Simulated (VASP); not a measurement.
Here is a VASP 6.6.1 calculation.

The input INCAR:

```
PREC     = Accurate       # precision mode
ENCUT    = 520            # plane-wave cutoff, eV
EDIFF    = 1E-6           # SCF threshold, eV
ISMEAR   = 0              # smearing method
SIGMA    = 0.1            # smearing width, eV
LREAL    = Auto         
LASPH    = True           # aspherical terms in the spheres
NELM     = 100            # most SCF steps
ALGO     = Normal         # electronic algorithm
ISIF     = 2              # what is computed and relaxed
LWAVE    = False          # write WAVECAR
LCHARG   = False          # write CHGCAR
LDIPOL   = True         
IDIPOL   = 3            
DIPOL    = 0.5 0.5 0.474
GGA      = PE             # functional
IVDW     = 12             # dispersion correction
NBANDS   = 117            # bands
```

Contents of KPOINTS:

```
Automatic mesh
0
Gamma
  4 4 1
```

File POSCAR:

```
Cu16HCF3
1.0
    5.0393684366      0.0000000000      0.0000000000
    0.0000000000      5.0393684366      0.0000000000
    0.0000000000      0.0000000000     25.5853573916
Cu F C H
16 3 1 1
Direct
    0.2500000000      0.2500000000      0.3126788450
    0.2500000000      0.7500000000      0.3126788450
    0.7500000000      0.2500000000      0.3126788450
    0.7500000000      0.7500000000      0.3126788450
    0.5000000000      0.5000000000      0.3823157772
    0.5000000000      0.0000000000      0.3823157772
    0.0000000000      0.5000000000      0.3823157772
    0.0000000000      0.0000000000      0.3823157772
    0.7502613572      0.7496870223      0.4534431917
    0.7502831677      0.2502428426      0.4533838192
    0.2496084990      0.7496654487      0.4533719045
    0.2495860811      0.2502649941      0.4533066412
   -0.0000073215      0.0000967448      0.5225175029
    0.0004199635      0.4995921767      0.5224767028
    0.4992747750      0.0003947051      0.5217414236
    0.4998211124      0.4997460161      0.5224606165
    0.6159082319      0.8614827777      0.7044075268
    0.6292821186      0.5490392963      0.6449902077
    0.9338466861      0.8602724862      0.6460259859
    0.6724841462      0.8107272048      0.6542008517
    0.5504171407      0.9324550188      0.6276688543
```

Potentials or basis: VASP PAW PBE potentials, release 64 (Cu, F, C, H).

Run with:

```sh
$ cat potpaw_PBE.64/Cu/POTCAR potpaw_PBE.64/F/POTCAR potpaw_PBE.64/C/POTCAR potpaw_PBE.64/H/POTCAR > POTCAR
$ mpirun -np 1 vasp_std > vasp.out
```

**Question.** Predict the band gap on the k mesh.

**Answer.** Zero (bands 101 and 102 overlap by 0.93 eV).

**Question.** What does it give for the largest force?

**Answer.** 0.422 eV/Å.

**Question.** Estimate the dispersion energy per atom.

**Answer.** -0.333 eV.

Forces in eV/Å, atoms in the order of the input:
```
Cu  -0.003  0.003  0.043
Cu  -0.002 -0.004  0.044
Cu   0.003  0.003  0.044
Cu   0.003 -0.003  0.045
Cu   0.004  0.002 -0.067
Cu   0.003 -0.003 -0.054
Cu  -0.004  0.003 -0.077
Cu  -0.004 -0.004 -0.068
Cu   0.000 -0.001 -0.003
Cu   0.000  0.001 -0.004
Cu   0.000 -0.001 -0.003
Cu   0.000  0.001 -0.002
Cu   0.000 -0.001  0.024
Cu  -0.001  0.000  0.025
Cu   0.002  0.000  0.021
Cu   0.001  0.000  0.027
F   -0.092  0.090  0.402
F   -0.060 -0.366 -0.078
F    0.363  0.066 -0.061
C   -0.217  0.222 -0.271
H    0.005 -0.007  0.011
```

With open d or f shells a metallic result of PBE can be an artefact of self-interaction; +U or a hybrid may open a gap.

Run time: the PBE+D3(BJ) single point behind this (21 atoms in its input) took 78 min of wall time on one MPI rank of Intel Xeon 8259CL. The host was shared, so the time is rough.
